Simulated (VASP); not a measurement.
# NdTl2P3 (P6mm) in VASP: relaxation of cell and atoms with PBE

Aim: the relaxation of cell and atoms of NdTl2P3 with PBE.

Program: VASP 6.6.1. These are calculated values, not measurements. Logs are shortened: lines on timing, memory, paths and dates and some standing lists are left out, and cuts for length are marked.

### 1 The cell of the first run

It takes space group P6mm (No. 183, hexagonal). Conventional cell: a = 6.240 Å, b = 6.240 Å, c = 4.608 Å, α = 90.00°, β = 90.00°, γ = 120.00°. Nd (site symmetry 6mm) has 6 P at 3.25 Å and 6 Tl at 3.86 Å within 4.3 Å. Within 3.9 Å of Tl (site symmetry 3m) lie 6 P at 2.92 to 2.93 Å and 3 Tl at 3.60 Å and 3 Nd at 3.86 Å. P (site symmetry 2mm) has 4 Tl at 2.92 to 2.93 Å and 4 P at 3.12 Å and 2 Nd at 3.25 Å within 3.8 Å.

The cell was generated, and may not be a known phase.

### 2 Relaxation of cell and atoms, PBE

File INCAR:

```
PREC = Accurate
ENCUT = 500
EDIFF = 1E-7
ISMEAR = 0
SIGMA = 0.2
LREAL = F
LASPH = T
NELM = 200
ALGO = Normal
ISIF = 3
LWAVE = F
LCHARG = F
GGA = PE
IBRION = 2
NSW = 36
EDIFFG = -0.08
GGA_COMPAT = F
NELMIN = 4
LMAXMIX = 6
```

File KPOINTS:

```
Automatic mesh
0
Gamma
  3 3 4
```

File POSCAR:

```
NdTl2P3
1.0
    6.2395143100      0.0000000000      0.0000000000
   -3.1197571600      5.4035779000      0.0000000000
    0.0000000000      0.0000000000      4.6083905300
Nd Tl P
1 2 3
Direct
    0.0000000000      0.0000000000      0.1926302600
    0.6666666700      0.3333333300      0.4961477200
    0.3333333300      0.6666666700      0.4961477200
    0.0000000000      0.5000000000      0.9950230700
    0.5000000000      0.0000000000      0.9950230700
    0.5000000000      0.5000000000      0.9950230700
```

Potentials or basis: VASP PAW PBE potentials, release 64 (Nd_3, Tl_d, P), 4f in core.

Command:

```
> cat potpaw_PBE.64/Nd_3/POTCAR potpaw_PBE.64/Tl_d/POTCAR potpaw_PBE.64/P/POTCAR > POTCAR
> mpirun -np 1 vasp_std > vasp.out
```

OUTCAR:

```text
PREC = Accurate
   ENCUT = 500
   EDIFF = 1E-7
   ISMEAR = 0
   LREAL = F
   LASPH = T
   NELM = 200
   ISIF = 3
   GGA = PE
   IBRION = 2
   NSW = 36
   EDIFFG = -0.08
   NELMIN = 4

 ion  position               nearest neighbor table
   1  0.000  0.000  0.193-   6 3.25   6 3.25   5 3.25   5 3.25   4 3.25   4 3.25   2 3.86   3 3.86
                             2 3.86   3 3.86   3 3.86   2 3.86
   2  0.667  0.333  0.496-   4 2.92   5 2.92   6 2.92   4 2.93   5 2.93   6 2.93   3 3.60   3 3.60
                             3 3.60   1 3.86   1 3.86   1 3.86
   3  0.333  0.667  0.496-   4 2.92   5 2.92   6 2.92   4 2.93   5 2.93   6 2.93   2 3.60   2 3.60
                             2 3.60   1 3.86   1 3.86   1 3.86
   4  0.000  0.500  0.995-   2 2.92   3 2.92   2 2.93   3 2.93   1 3.25   1 3.25
   5  0.500  0.000  0.995-   2 2.92   3 2.92   2 2.93   3 2.93   1 3.25   1 3.25
   6  0.500  0.500  0.995-   2 2.92   3 2.92   2 2.93   3 2.93   1 3.25   1 3.25

  LATTYP: Found a hexagonal cell.
 ALAT       =     6.2395143100
 C/A-ratio  =     0.7385816108

  Lattice vectors:

 A1 = (   6.2395143100,   0.0000000000,   0.0000000000)
 A2 = (  -3.1197571600,   5.4035779000,   0.0000000000)
 A3 = (   0.0000000000,   0.0000000000,   4.6083905300)

Analysis of symmetry for initial positions (statically):
=====================================================================
 Subroutine PRICEL returns:
 Original cell was already a primitive cell.

 Routine SETGRP: Setting up the symmetry group for a
 hexagonal supercell.

 Subroutine GETGRP returns: Found 12 space group operations
 (whereof 12 operations were pure point group operations)
 out of a pool of 24 trial point group operations.

The static configuration has the point symmetry C_6v.

Analysis of symmetry for dynamics (positions and initial velocities):
=====================================================================
 Subroutine PRICEL returns:
 Original cell was already a primitive cell.

 Routine SETGRP: Setting up the symmetry group for a
 hexagonal supercell.

 Subroutine GETGRP returns: Found 12 space group operations
 (whereof 12 operations were pure point group operations)
 out of a pool of 24 trial point group operations.

The dynamic configuration has the point symmetry C_6v.

 Subroutine INISYM returns: Found 12 space group operations
 (whereof 12 operations are pure point group operations),
 and found     1 'primitive' translations

----------------------------------------------------------------------------------------

                                     Primitive cell

  volume of cell :     155.3751

  direct lattice vectors                    reciprocal lattice vectors
     6.239514310  0.000000000  0.000000000     0.160268885  0.092531284  0.000000000
    -3.119757160  5.403577900  0.000000000     0.000000000  0.185062568  0.000000000
     0.000000000  0.000000000  4.608390530     0.000000000  0.000000000  0.216995498

  length of vectors
     6.239514310  6.239514313  4.608390530     0.185062568  0.185062568  0.216995498

  position of ions in fractional coordinates (direct lattice)
     0.000000000  0.000000000  0.192630260
     0.666666670  0.333333330  0.496147720
     0.333333330  0.666666670  0.496147720
     0.000000000  0.500000000  0.995023070
     0.500000000  0.000000000  0.995023070
     0.500000000  0.500000000  0.995023070

  ion indices of the primitive-cell ions
   primitive index   ion index
                 1           1
                 2           2
                 3           3
                 4           4
                 5           5
                 6           6

----------------------------------------------------------------------------------------

 KPOINTS: Automatic mesh

Automatic generation of k-mesh.
 Grid dimensions read from file:
 generate k-points for:    3    3    4

 Generating k-lattice:

  Cartesian coordinates                     Fractional coordinates (reciprocal lattice)
     0.053422962  0.030843761  0.000000000     0.333333333  0.000000000  0.000000000
     0.000000000  0.061687523  0.000000000     0.000000000  0.333333333  0.000000000
     0.000000000  0.000000000  0.054248875     0.000000000  0.000000000  0.250000000

  Length of vectors
     0.061687523  0.061687523  0.054248875

  Shift w.r.t. Gamma in fractional coordinates (k-lattice)
     0.000000000  0.000000000  0.000000000

 Subroutine IBZKPT returns following result:
 ===========================================

 Found      9 irreducible k-points:

 Following reciprocal coordinates:
            Coordinates               Weight
  0.000000  0.000000  0.000000      1.000000
  0.333333  0.000000  0.000000      6.000000
  0.333333  0.333333  0.000000      2.000000
  0.000000  0.000000  0.250000      2.000000
  0.333333  0.000000  0.250000     12.000000
  0.333333  0.333333  0.250000      4.000000
  0.000000  0.000000  0.500000      1.000000
  0.333333  0.000000  0.500000      6.000000
  0.333333  0.333333  0.500000      2.000000
   k-points           NKPTS =      9   k-points in BZ     NKDIM =      9   number of bands    NBANDS=     31
   number of dos      NEDOS =    301   number of ions     NIONS =      6
   total plane-waves  NPLWV =  82944
   dimension x,y,z NGX =    48 NGY =   48 NGZ =   36
   dimension x,y,z NGXF=    96 NGYF=   96 NGZF=   72
   ions per type =               1   2   3
   NGX,Y,Z   is equivalent  to a cutoff of  12.79, 12.79, 12.99 a.u.
   NGXF,Y,Z  is equivalent  to a cutoff of  25.58, 25.58, 25.97 a.u.
 SYSTEM =  unknown system
   PREC   = accura    normal or accurate (medium, high low for compatibility)
   ISTART =      0    job   : 0-new  1-cont  2-samecut
   ICHARG =      2    charge: 1-file 2-atom 10-const
   ISPIN  =      1    spin polarized calculation?
   LNONCOLLINEAR =      F non collinear calculations
   LSORBIT =      F    spin-orbit coupling
   LASPH  =      T    aspherical Exc in radial PAW
   ENCUT  =  500.0 eV  36.75 Ry    6.06 a.u.  11.38 11.38  8.40*2*pi/ulx,y,z
   NELM   =    200;   NELMIN=  4; NELMDL= -5     # of ELM steps
   EDIFF  = 0.1E-06   stopping-criterion for ELM
   LREAL  =      F    real-space projection
   EDIFFG = -.8E-01   stopping-criterion for IOM
   NSW    =     36    number of steps for IOM
   IBRION =      2    ionic relax: 0-MD 1-quasi-New 2-CG
   NFREE  =      1    steps in history (QN), initial steepest desc. (CG)
   ISIF   =      3    stress and relaxation
   ISYM   =      2    0-nonsym 1-usesym 2-fastsym
   POTIM  = 0.5000    time-step for ionic-motion
   TEBEG  =    0.0;   TEEND  =   0.0 temperature during run
   PSTRESS=    0.0 pullay stress
   NELECT =      52.0000    total number of electrons
   NUPDOWN=      -1.0000    fix difference up-down
   EMIN   =  10.00;   EMAX   =-10.00  energy-range for DOS
   EFERMI =   0.00;   METHOD = LEGACY
   ISMEAR =     0;   SIGMA  =   0.20  broadening in eV -4-tet -1-fermi 0-gaus
   EFERMI_NEDOS =   21; number of points for ismear=-14 and -15
   IALGO  =     38    algorithm
   IMIX   =      4    mixing-type and parameters
     AMIX     =   0.40;   BMIX     =  1.00
     AMIX_MAG =   1.60;   BMIX_MAG =  1.00
  volume/ion in A,a.u.               =      25.90       174.75
  Fermi-wavevector in a.u.,A,eV,Ry     =   1.136620  2.147901 17.577448  1.291906
  Thomas-Fermi vector in A             =   2.273325
   LORBIT       =      0    0 simple, 1 ext, 2 COOP (PROOUT), +10 PAW based schemes
   GGA     = PE    functional components
   LHFCALC =     F    Hartree Fock is set to
   AEXX    =    0.0000 exact exchange contribution
   IVDW    =     0    specifies the selected vdW correction
   LEPSILON=     F    determine dielectric tensor
   LRPA    =     F    only Hartree local field effects (RPA)
 conjugate gradient relaxation of ions
 non-spin polarized calculation
 Gauss-broadening in eV      SIGMA  =   0.20
  energy-cutoff  :      500.00
  volume of cell :      155.38
 maximum number of plane-waves:      3965
 NGX is ok and might be reduce to    48

--------------------------------------- Ionic step        1  -------------------------------------------

 number of electron      52.0000002 magnetization

 Free energy of the ion-electron system (eV)
  ---------------------------------------------------
  ext. energy  EPLUGINS =         0.00000000
  ---------------------------------------------------
  free energy    TOTEN  =       -23.98127847 eV

  energy without entropy =      -23.90900604  energy(sigma->0) =      -23.94514225

------------------------ aborting loop because EDIFF is reached ----------------------------------------

  FORCE on cell =-STRESS in cart. coord.  units (eV):
  Direction    XX          YY          ZZ          XY          YZ          ZX
  --------------------------------------------------------------------------------------
  -------------------------------------------------------------------------------------
  Total       -2.9585227     -2.9585227      1.7041760      0.0000000     -0.0000000      0.0000000
  in kB      -30.5073169    -30.5073169     17.5729050      0.0000000     -0.0000000      0.0000000
  external PRESSURE =     -14.4805763 kB  Pullay stress =       0.0000000 kB
[... 101 lines left out ...]
  FREE ENERGIE OF THE ION-ELECTRON SYSTEM (eV)
  ---------------------------------------------------
  free  energy   TOTEN  =       -24.5127035872 eV

  energy  without entropy=      -24.4373277086  energy(sigma->0) =      -24.47501565

 E-fermi :   6.2642     XC(G=0): -10.0893

 val. band max:        6.1852542542   @ k =   0.0000   0.0000   0.5000
 cond. band min:       6.2695552435   @ k =   0.3333   0.0000   0.0000
 fundamental gap:      0.0843009893
 Fermi energy:         6.2641800310

 k-point     1 :       0.0000    0.0000    0.0000
  band No.  band energies     occupation
      1     -31.7813      2.00000
      2     -13.1812      2.00000
      3     -12.9654      2.00000
      4     -12.9654      2.00000
      5      -6.7002      2.00000
      6      -5.3186      2.00000
[... 295 lines left out ...]
     30       7.9505      0.00000
     31       7.9505      0.00000

[... ionic steps 4 to 17 ...]

--------------------------------------- Ionic step       18  -------------------------------------------

 number of electron      52.0000010 magnetization

------------------------ aborting loop because EDIFF is reached ----------------------------------------

  FORCE on cell =-STRESS in cart. coord.  units (eV):
  Direction    XX          YY          ZZ          XY          YZ          ZX
  --------------------------------------------------------------------------------------
  -------------------------------------------------------------------------------------
  Total       -1.0138054     -1.0138054     -0.7821913      0.0000000      0.0000000      0.0000000
  in kB       -9.8744378     -9.8744378     -7.6185226      0.0000000      0.0000000      0.0000000
  external PRESSURE =      -9.1224661 kB  Pullay stress =       0.0000000 kB
[... 65 lines left out ...]
  energy  without entropy=      -25.3615901120  energy(sigma->0) =      -25.41082096

--------------------------------------- Ionic step       20  -------------------------------------------

 number of electron      52.0000006 magnetization

 Free energy of the ion-electron system (eV)
  ---------------------------------------------------
  ext. energy  EPLUGINS =         0.00000000
  ---------------------------------------------------
  free energy    TOTEN  =       -25.46873900 eV

  energy without entropy =      -25.36966912  energy(sigma->0) =      -25.41920406

 E-fermi :   5.0200     XC(G=0):  -9.4447

 val. band max:        4.9999405368   @ k =   0.3333   0.0000   0.0000
 cond. band min:       5.0541807598   @ k =   0.3333   0.3333   0.5000
 fundamental gap:      0.0542402230
 Fermi energy:         5.0200482967

 k-point     1 :       0.0000    0.0000    0.0000
  band No.  band energies     occupation
      1     -33.0522      2.00000
      2     -14.4450      2.00000
      3     -14.2044      2.00000
      4     -14.2044      2.00000
      5      -7.2716      2.00000
      6      -6.4890      2.00000
[... 328 lines left out ...]
  FREE ENERGIE OF THE ION-ELECTRON SYSTEM (eV)
  ---------------------------------------------------
  free  energy   TOTEN  =       -25.4687389965 eV

  energy  without entropy=      -25.3696691180  energy(sigma->0) =      -25.41920406

 reached required accuracy - stopping structural energy minimisation
```

It took 14 min on 1 thread of Intel Xeon Platinum 8488C (Sapphire Rapids), shared host; peak memory 0.33 GiB.

What came out:

```
Free energy                           : -25.4687 eV
Relaxed volume                        : 27.03 Å³/atom
Relaxed cell                          : a = 5.624 Å, b = 5.624 Å, c = 5.922 Å, α = 90.00°, β = 90.00°, γ = 120.00°
Space group after relaxing (to 0.1 Å) : P6mm (No. 183)
Energy gained by relaxing             : 247.9 meV/atom
Ionic steps                           : 20
Pressure after relaxing               : -0.3 GPa
Largest force after relaxing          : 0.070 eV/Å
Band gap on the k mesh                : zero (bands 26 and 27 overlap by 1.16 eV)
```

Forces on the atoms (eV/Å):
```
Nd   0.000  0.000  0.070
Tl   0.000  0.000  0.023
Tl   0.000  0.000  0.023
P    0.000  0.000 -0.039
P    0.000  0.000 -0.039
P    0.000  0.000 -0.039
```

Stress tensor (GPa, compression positive):
```
-0.38  0.00  0.00
 0.00 -0.38  0.00
 0.00  0.00 -0.21
```

Step by step:
| step | energy change (eV) | largest force (eV/Å) | pressure (GPa) | volume (Å³) |
| --- | --- | --- | --- | --- |
| 1 | 0.0000 | 1.0930 | -1.45 | 155.38 |
| 2 | -0.2129 | 1.1029 | 0.43 | 150.10 |
| 3 | -0.5314 | 0.4061 | 6.54 | 137.37 |
| 4 | -0.4766 | 0.4393 | 9.80 | 132.72 |
| 5 | -0.5336 | 0.3695 | 7.37 | 136.08 |
| 6 | -0.5855 | 0.3756 | 7.58 | 135.86 |
| 7 | -0.6835 | 0.3891 | 8.40 | 135.12 |
| 8 | -0.5882 | 0.7357 | 11.01 | 133.35 |
| 9 | -0.6934 | 0.3960 | 9.14 | 134.56 |
| 10 | -0.8061 | 0.3557 | 7.93 | 136.53 |
| 11 | -1.0618 | 0.2456 | 4.79 | 142.57 |
| 12 | -1.2948 | 0.2232 | 0.40 | 155.11 |
| 13 | -1.3167 | 0.3434 | -0.86 | 159.94 |
| 14 | -1.3170 | 0.3729 | -1.16 | 161.16 |
| 15 | -1.3605 | 0.3331 | -1.13 | 161.73 |
| 16 | -1.4547 | 0.1731 | -1.07 | 163.31 |
| 17 | -1.4325 | 0.2923 | -0.49 | 165.94 |
| 18 | -1.4788 | 0.0074 | -0.91 | 164.50 |
| 19 | -1.4788 | 0.0066 | -0.92 | 164.43 |
| 20 | -1.4875 | 0.0700 | -0.33 | 162.20 |

Final structure:
```yaml
crystal:
  lattice:
    - [5.62396, 0.00000, 0.00000]
    - [-2.81198, 4.87049, 0.00000]
    - [0.00000, 0.00000, 5.92155]
  atoms:
    - { symbol: Nd, position: [0.00000, 0.00000, 0.11970] }
    - { symbol: Tl, position: [0.66667, 0.33333, 0.50806] }
    - { symbol: Tl, position: [0.33333, 0.66667, 0.50806] }
    - { symbol: P, position: [0.00000, 0.50000, 0.01139] }
    - { symbol: P, position: [0.50000, 0.00000, 0.01139] }
    - { symbol: P, position: [0.50000, 0.50000, 0.01139] }
```

Caveat: the k points lie up to 0.43 Å⁻¹ apart in the final cell, too coarse for converged energies and pressures of a metal; a cell axis changed by over 15 % at a fixed basis, so the end point is rough; spin-orbit coupling is left out, which moves the levels of the heavy elements; the 4f electrons are frozen in the core, so they carry no moment and show no levels; the relaxation stopped at a loose force limit of 0.08 eV/Å, so its end isn't a converged minimum.

The gap in the log of VASP goes by the Fermi energy; the results here count the filled bands.